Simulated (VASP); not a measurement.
Write the native input for VASP 6.6.1 that does the following.

- Task: single point
- Functional: PBE
- Potentials or basis: VASP PAW PBE potentials, release 64 (Nd_3, Sc_sv, Cl), 4f in core
- Cutoff: 500 eV
- k mesh: 6 × 6 × 2
- Occupations: gaussian, width 0.1 eV
- Spin: no spin polarisation
- Dipole correction: no
- Mended: yes
- Further INCAR settings: ALGO = Normal; EDIFF = 1e-06; NBANDS = 32

The structure of Nd2ScCl2 lies in POSCAR:

```
Nd2ScCl2
1.0
    4.6093740200      0.0000000000      0.0000000000
   -2.3046870100      3.9918350000      0.0000000000
    0.0000000000      0.0000000000      7.8258138300
Nd Sc Cl
2 1 2
Direct
    0.3333333300      0.6666666700      0.6200000000
    0.6666666700      0.3333333300      0.3800000000
    0.0000000000      0.0000000000      0.0000000000
    0.3333333300      0.6666666700      0.2599999900
    0.6666666700      0.3333333300      0.7400000100
```

The cell was built from a structure type or drawn by symmetry, and may not be a known phase.

The input as run:

INCAR

```
PREC     = Accurate       # precision mode
ENCUT    = 500            # plane-wave cutoff, eV
EDIFF    = 1E-6           # SCF threshold, eV
ISMEAR   = 0              # smearing method
SIGMA    = 0.1            # smearing width, eV
LREAL    = F              # projectors in reciprocal space
LASPH    = T              # aspherical terms in the spheres
NELM     = 200            # most SCF steps
ALGO     = Normal         # electronic algorithm
ISIF     = 2              # what is computed and relaxed
LWAVE    = F              # write WAVECAR
LCHARG   = T              # write CHGCAR
GGA      = PE             # functional
LELF     = T              # ELF
LVHAR    = T            
NBANDS   = 32             # bands
GGA_COMPAT= F            
LMAXMIX  = 6              # l up to which the mixer works
```

KPOINTS

```
Automatic mesh
0
Gamma
  6 6 2
```

Potentials or basis: VASP PAW PBE potentials, release 64 (Nd_3, Sc_sv, Cl), 4f in core.

Command:

```sh
$ cat potpaw_PBE.64/Nd_3/POTCAR potpaw_PBE.64/Sc_sv/POTCAR potpaw_PBE.64/Cl/POTCAR > POTCAR
$ mpirun -np 1 vasp_std > vasp.out
```

It gave:

```
Pressure               : 0.7 GPa
Largest force          : 2.153 eV/Å
Band gap on the k mesh : zero (an odd number of electrons rules out a gap without spin polarisation)
```

Caveat: the k points lie up to 0.40 Å⁻¹ apart, too coarse for converged energies and pressures of a metal; spin-orbit coupling is left out, which moves the levels of the heavy elements; the 4f electrons are frozen in the core, so they carry no moment and show no levels; an odd number of electrons without spin polarisation forces a metal; a magnetic or distorted state may lie lower; the run has no spin polarisation.

It took 52 s on 1 thread of AMD EPYC 9R45 96-Core Processor (Zen 5), on a shared host, peak memory 0.25 GiB.
